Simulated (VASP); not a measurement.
# CrSbC3 (Pm-3m) in VASP: further runs

Runs on CrSbC3. Level: PBE. Tasks: single point, relaxation of cell and atoms.

All numbers are computed with VASP 6.6.1; they aren't measurements. Logs are shortened: lines on timing, memory, paths and dates and some standing lists are left out, and cuts for length are marked.

## 1. The cell of the first run

The structure is cubic, space group Pm-3m (No. 221). The conventional cell has a = 3.911 Å, b = 3.911 Å, c = 3.911 Å, α = 90.00°, β = 90.00°, γ = 90.00°. Within 2.6 Å of Cr (site symmetry m-3m) lie 6 C at 1.96 Å. Sb (site symmetry m-3m) has 12 C at 2.77 Å and 8 Cr at 3.39 Å within 3.6 Å. Within 2.6 Å of C (site symmetry 4/mmm) lie 2 Cr at 1.96 Å.

## 2. Single point, PBE

Input file INCAR:

```
SYSTEM = CrSbC3
PREC = Accurate
ENCUT = 600
EDIFF = 1E-6
ISMEAR = 0
SIGMA = 0.1
LREAL = .False.
LASPH = .True.
NELM = 120
ALGO = Normal
ISIF = 2
LWAVE = .False.
LCHARG = .True.
GGA = PE
LELF = .True.
LVHAR = .True.
NBANDS = 22
GGA_COMPAT = .False.
```

Input file KPOINTS:

```
Automatic mesh
0
Gamma
  10 10 10
  0 0 0
```

Input file POSCAR:

```
CrSbC3
1.0
    3.9107666069      0.0000000000      0.0000000000
    0.0000000000      3.9107666069      0.0000000000
    0.0000000000      0.0000000000      3.9107666069
Cr Sb C
1 1 3
Direct
    0.5000000000      0.5000000000      0.5000000000
    0.0000000000      0.0000000000      0.0000000000
    0.0000000000      0.5000000000      0.5000000000
    0.5000000000      0.0000000000      0.5000000000
    0.5000000000      0.5000000000      0.0000000000
```

Potentials or basis: VASP PAW PBE potentials, release 64 (Cr_pv, Sb, C).

Launch:

```console
cat potpaw_PBE.64/Cr_pv/POTCAR potpaw_PBE.64/Sb/POTCAR potpaw_PBE.64/C/POTCAR > POTCAR
mpirun -np 1 vasp_std > vasp.out
```

OUTCAR:

```text
SYSTEM = CrSbC3
   PREC = Accurate
   ENCUT = 600
   EDIFF = 1E-6
   ISMEAR = 0
   LREAL = .False.
   LASPH = .True.
   NELM = 120
   ISIF = 2
   GGA = PE

 ion  position               nearest neighbor table
   1  0.500  0.500  0.500-   3 1.96   4 1.96   5 1.96   5 1.96   4 1.96   3 1.96   2 3.39   2 3.39
                             2 3.39   2 3.39   2 3.39   2 3.39   2 3.39   2 3.39
   2  0.000  0.000  0.000-   3 2.77   4 2.77   5 2.77   3 2.77   4 2.77   3 2.77   5 2.77   3 2.77
                             4 2.77   5 2.77   4 2.77   5 2.77   1 3.39   1 3.39   1 3.39   1 3.39
   3  0.000  0.500  0.500-   1 1.96   1 1.96   2 2.77   2 2.77   2 2.77   2 2.77
   4  0.500  0.000  0.500-   1 1.96   1 1.96   2 2.77   2 2.77   2 2.77   2 2.77
   5  0.500  0.500  0.000-   1 1.96   1 1.96   2 2.77   2 2.77   2 2.77   2 2.77

  LATTYP: Found a simple cubic cell.
 ALAT       =     3.9107666069

  Lattice vectors:

 A1 = (   3.9107666069,   0.0000000000,   0.0000000000)
 A2 = (   0.0000000000,   3.9107666069,   0.0000000000)
 A3 = (   0.0000000000,   0.0000000000,   3.9107666069)

Analysis of symmetry for initial positions (statically):
=====================================================================
 Subroutine PRICEL returns:
 Original cell was already a primitive cell.

 Routine SETGRP: Setting up the symmetry group for a
 simple cubic supercell.

 Subroutine GETGRP returns: Found 48 space group operations
 (whereof 48 operations were pure point group operations)
 out of a pool of 48 trial point group operations.

The static configuration has the point symmetry O_h .

Analysis of symmetry for dynamics (positions and initial velocities):
=====================================================================
 Subroutine PRICEL returns:
 Original cell was already a primitive cell.

 Routine SETGRP: Setting up the symmetry group for a
 simple cubic supercell.

 Subroutine GETGRP returns: Found 48 space group operations
 (whereof 48 operations were pure point group operations)
 out of a pool of 48 trial point group operations.

The dynamic configuration has the point symmetry O_h .

 Subroutine INISYM returns: Found 48 space group operations
 (whereof 48 operations are pure point group operations),
 and found     1 'primitive' translations

----------------------------------------------------------------------------------------

[... 92 lines left out ...]
   ISPIN  =      1    spin polarized calculation?
   LNONCOLLINEAR =      F non collinear calculations
   LSORBIT =      F    spin-orbit coupling
   LASPH  =      T    aspherical Exc in radial PAW
   ENCUT  =  600.0 eV  44.10 Ry    6.64 a.u.   7.81  7.81  7.81*2*pi/ulx,y,z
   NELM   =    120;   NELMIN=  2; NELMDL= -5     # of ELM steps
   EDIFF  = 0.1E-05   stopping-criterion for ELM
   LREAL  =      F    real-space projection
[... 7 lines left out ...]
   TEBEG  =    0.0;   TEEND  =   0.0 temperature during run
   PSTRESS=    0.0 pullay stress
   NELECT =      29.0000    total number of electrons
   NUPDOWN=      -1.0000    fix difference up-down
   EMIN   =  10.00;   EMAX   =-10.00  energy-range for DOS
   EFERMI =   0.00;   METHOD = LEGACY
   ISMEAR =     0;   SIGMA  =   0.10  broadening in eV -4-tet -1-fermi 0-gaus
   EFERMI_NEDOS =   21; number of points for ismear=-14 and -15
   IALGO  =     38    algorithm
   IMIX   =      4    mixing-type and parameters
     AMIX     =   0.40;   BMIX     =  1.00
     AMIX_MAG =   1.60;   BMIX_MAG =  1.00
  volume/ion in A,a.u.               =      11.96        80.73
  Fermi-wavevector in a.u.,A,eV,Ry     =   1.286112  2.430400 22.505195  1.654085
  Thomas-Fermi vector in A             =   2.418206
   LORBIT       =      0    0 simple, 1 ext, 2 COOP (PROOUT), +10 PAW based schemes
   GGA     = PE    functional components
   LHFCALC =     F    Hartree Fock is set to
   AEXX    =    0.0000 exact exchange contribution
   IVDW    =     0    specifies the selected vdW correction
   LEPSILON=     F    determine dielectric tensor
   LRPA    =     F    only Hartree local field effects (RPA)
 non-spin polarized calculation
 Gauss-broadening in eV      SIGMA  =   0.10
  energy-cutoff  :      600.00
  volume of cell :       59.81
 maximum number of plane-waves:      2016
 NGX is ok and might be reduce to    32
   NGX = 15   NGY = 15   NGZ = 15

 number of electron      29.0000011 magnetization

 Free energy of the ion-electron system (eV)
  ---------------------------------------------------
  ext. energy  EPLUGINS =         0.00000000
  ---------------------------------------------------
  free energy    TOTEN  =       -32.40519069 eV

  energy without entropy =      -32.39202986  energy(sigma->0) =      -32.39861028

 E-fermi :   8.4625     XC(G=0): -11.7516

 val. band max:        8.4607206980   @ k =   0.1000   0.1000   0.0000
 cond. band min:       8.4666389190   @ k =   0.0000   0.0000   0.0000
 fundamental gap:      0.0059182210
 Fermi energy:         8.4625365529

 k-point     1 :       0.0000    0.0000    0.0000
  band No.  band energies     occupation
      1     -35.0375      2.00000
      2     -35.0375      2.00000
      3     -35.0375      2.00000
      4      -6.1107      2.00000
      5      -0.9621      2.00000
      6      -0.9621      2.00000
[... 589 lines left out ...]
     21      11.5462      0.00000
     22      12.2845      0.00000

 [... further k-points ...]

------------------------ aborting loop because EDIFF is reached ----------------------------------------

  FORCE on cell =-STRESS in cart. coord.  units (eV):
  Direction    XX          YY          ZZ          XY          YZ          ZX
  --------------------------------------------------------------------------------------
  -------------------------------------------------------------------------------------
  Total       -0.1399356     -0.1399356     -0.1399356      0.0000000      0.0000000     -0.0000000
  in kB       -3.7484619     -3.7484619     -3.7484619      0.0000000      0.0000000     -0.0000000
  external PRESSURE =      -3.7484619 kB  Pullay stress =       0.0000000 kB

 VOLUME and BASIS-vectors are now :
 -----------------------------------------------------------------------------
  energy-cutoff  :      600.00
  volume of cell :       59.81
      direct lattice vectors                 reciprocal lattice vectors
     3.910766607  0.000000000  0.000000000     0.255704342  0.000000000  0.000000000
     0.000000000  3.910766607  0.000000000     0.000000000  0.255704342  0.000000000
     0.000000000  0.000000000  3.910766607     0.000000000  0.000000000  0.255704342

 POSITION                                       TOTAL-FORCE (eV/Angst)
 -----------------------------------------------------------------------------------
      1.95538      1.95538      1.95538         0.000000      0.000000      0.000000
      0.00000      0.00000      0.00000         0.000000      0.000000      0.000000
      0.00000      1.95538      1.95538         0.000000      0.000000      0.000000
      1.95538      0.00000      1.95538         0.000000      0.000000      0.000000
      1.95538      1.95538      0.00000         0.000000      0.000000      0.000000
 -----------------------------------------------------------------------------------
    total drift:                                0.000000     -0.000000     -0.000000

  FREE ENERGIE OF THE ION-ELECTRON SYSTEM (eV)
  ---------------------------------------------------
  free  energy   TOTEN  =       -32.4051906944 eV

  energy  without entropy=      -32.3920298566  energy(sigma->0) =      -32.39861028
```

stdout:

```text
POSCAR found type information on POSCAR CrSbC
 POSCAR found :  3 types and       5 ions
 scaLAPACK will be used
 LDA part: xc-table for (Slater+PW92), standard interpolation
 POSCAR, INCAR and KPOINTS ok, starting setup
 FFT: planning ... GRIDC
 FFT: planning ... GRID_SOFT
 FFT: planning ... GRID
 WAVECAR not read
 entering main loop
```

Wall time 58 s (1 thread of Intel Xeon Platinum 8259CL at 2.50GHz (Skylake/Cascade Lake), shared host); peak memory 0.24 GiB.

Results:

```yaml
Free_energy: -32.4052 eV
Pressure: -0.4 GPa
Band_gap_on_the_k_mesh: zero (an odd number of electrons rules out a gap without spin polarisation)
```

Levels at points of the mesh, in eV from the Fermi level:
| k point | band 13 | band 14 | band 15 | band 16 | band 17 | band 18 |
| --- | --- | --- | --- | --- | --- | --- |
| (0.00, 0.00, 0.00) | -0.78 | 0.00 | 0.00 | 0.00 | 0.92 | 0.92 |
| (0.50, 0.00, 0.00) | -1.30 | -0.73 | 1.04 | 1.21 | 1.21 | 1.24 |
| (0.50, 0.50, 0.00) | -2.60 | -2.53 | -1.18 | 0.50 | 2.17 | 2.26 |
| (0.50, 0.50, 0.50) | -4.07 | 0.75 | 0.75 | 0.75 | 2.20 | 2.20 |

Caveat: spin-orbit coupling is left out, which moves the levels of the heavy elements; the run has no spin polarisation. Spin polarisation is off, so any magnetic state and its effect on volume and gap are missing.

## 3. Single point, PBE, collinear spin, ferromagnetic start

This run uses another cell than the first one, of 11.81 Å³/atom.

Input file INCAR:

```
SYSTEM = CrSbC3
PREC = Accurate
ENCUT = 600
EDIFF = 1E-6
ISMEAR = 0
SIGMA = 0.1
LREAL = .FALSE.
LASPH = .TRUE.
NELM = 200
ALGO = Normal
ISIF = 2
LWAVE = .FALSE.
LCHARG = .TRUE.
ISPIN = 2
MAGMOM = 3 0 0 0 0
LORBIT = 11
LMAXMIX = 4
GGA = PE
LELF = .TRUE.
LVHAR = .TRUE.
NBANDS = 26
GGA_COMPAT = .FALSE.
```

Input file KPOINTS:

```
Automatic mesh
0
G
  6 6 6
  0 0 0
```

Changes to POSCAR since step 2:

```diff
@@ -2,5 +2,5 @@
 1.0
-    3.9107666069      0.0000000000      0.0000000000
-    0.0000000000      3.9107666069      0.0000000000
-    0.0000000000      0.0000000000      3.9107666069
+    3.8941753228      0.0000000000      0.0000000000
+    0.0000000000      3.8941753228      0.0000000000
+    0.0000000000      0.0000000000      3.8941753228
 Cr Sb C
```

Potentials or basis: VASP PAW PBE potentials, release 64 (Cr_pv, Sb, C).

Launch:

```console
cat potpaw_PBE.64/Cr_pv/POTCAR potpaw_PBE.64/Sb/POTCAR potpaw_PBE.64/C/POTCAR > POTCAR
mpirun -np 1 vasp_std > vasp.out
```

It took 52 s on 1 thread of Intel Xeon Platinum 8259CL at 2.50GHz (Skylake/Cascade Lake), shared host; peak memory 0.24 GiB.

It converged, with:

- Free energy: -32.4295 eV
- Pressure: 1.9 GPa
- Net moment: 0.00 μB per cell
- Valence electrons inside the program's atomic spheres: Cr 11.41; Sb 2.18; C 2.25

Levels at points of the mesh, in eV from the Fermi level:
Spin up:
| k point | band 12 | band 13 | band 14 | band 15 | band 16 | band 17 | band 18 | band 19 |
| --- | --- | --- | --- | --- | --- | --- | --- | --- |
| (0.00, 0.00, 0.00) | -0.76 | -0.76 | 0.04 | 0.04 | 0.04 | 1.00 | 1.00 | 1.00 |
| (0.50, 0.00, 0.00) | -2.82 | -1.29 | -0.71 | 1.13 | 1.28 | 1.28 | 1.31 | 1.31 |
| (0.50, 0.50, 0.00) | -2.56 | -2.56 | -2.48 | -1.13 | 0.57 | 2.24 | 2.34 | 2.34 |
| (0.50, 0.50, 0.50) | -4.08 | -4.08 | 0.81 | 0.81 | 0.81 | 2.27 | 2.27 | 2.27 |
Spin down:
```
           k point  band 13  band 14  band 15  band 16  band 17  band 18
(0.00, 0.00, 0.00)    -0.76     0.04     0.04     0.04     1.00     1.00
(0.50, 0.00, 0.00)    -1.29    -0.71     1.13     1.28     1.28     1.31
(0.50, 0.50, 0.00)    -2.56    -2.48    -1.13     0.57     2.24     2.34
(0.50, 0.50, 0.50)    -4.08     0.81     0.81     0.81     2.27     2.27
```

Caveat: spin-orbit coupling is left out, which moves the levels of the heavy elements.

## 4. Relaxation of cell and atoms, PBE

This run uses another cell than the first one, of 11.81 Å³/atom.

Input file INCAR:

```
SYSTEM = CrSbC3
PREC = Accurate
ENCUT = 600
EDIFF = 1E-7
ISMEAR = 0
SIGMA = 0.1
LREAL = .FALSE.
LASPH = .TRUE.
NELM = 120
ALGO = Normal
ISIF = 3
LWAVE = .FALSE.
LCHARG = .FALSE.
GGA = PE
IBRION = 2
NSW = 100
EDIFFG = -0.01
GGA_COMPAT = .FALSE.
NELMIN = 4
```

Input file KPOINTS:

```
regular mesh
0
G
  10 10 10
  0 0 0
```

POSCAR is that of step 3.

Launch:

```console
cat potpaw_PBE.64/Cr_pv/POTCAR potpaw_PBE.64/Sb/POTCAR potpaw_PBE.64/C/POTCAR > POTCAR
mpirun -np 1 vasp_std > vasp.out
```

Wall time 2.3 min (1 thread of Intel Xeon Platinum 8259CL at 2.50GHz (Skylake/Cascade Lake), shared host); peak memory 0.24 GiB.

It converged, with:

| Item | Value |
| --- | --- |
| Free energy | -32.4048 eV |
| Relaxed volume | 11.93 Å³/atom |
| Relaxed cell | a = 3.908 Å, b = 3.908 Å, c = 3.908 Å, α = 90.00°, β = 90.00°, γ = 90.00° |
| Space group after relaxing (to 0.1 Å) | Pm-3m (No. 221) |
| Energy gained by relaxing | 0.7 meV/atom |
| Ionic steps | 3 |
| Pressure after relaxing | 0.0 GPa |
| Band gap on the k mesh | zero (an odd number of electrons rules out a gap without spin polarisation) |

The path:
```tsv
step	energy change (eV)	largest force (eV/Å)	pressure (GPa)	volume (Å³)
1	0.0000	0.0000	1.75	59.05
2	-0.0014	0.0000	-1.30	60.16
3	-0.0034	0.0000	0.00	59.67
```

Final structure:
```
CELL_PARAMETERS angstrom
3.90777 0.00000 0.00000
0.00000 3.90777 0.00000
0.00000 0.00000 3.90777
ATOMIC_POSITIONS crystal
Cr 0.50000 0.50000 0.50000
Sb 0.00000 0.00000 0.00000
C 0.00000 0.50000 0.50000
C 0.50000 0.00000 0.50000
C 0.50000 0.50000 0.00000
```

Levels at points of the mesh, in eV from the Fermi level:
```
           k point  band 11  band 12  band 13  band 14  band 15  band 16  band 17  band 18
(0.00, 0.00, 0.00)    -0.79    -0.79    -0.79     0.00     0.00     0.00     0.92     0.92
(0.50, 0.00, 0.00)    -2.85    -2.85    -1.31    -0.74     1.05     1.21     1.21     1.24
(0.50, 0.50, 0.00)    -3.12    -2.60    -2.60    -2.53    -1.18     0.50     2.27     2.27
(0.50, 0.50, 0.50)    -5.54    -4.08    -4.08     0.75     0.75     0.75     2.20     2.20
```

Caveat: spin-orbit coupling is left out, which moves the levels of the heavy elements; the run has no spin polarisation.
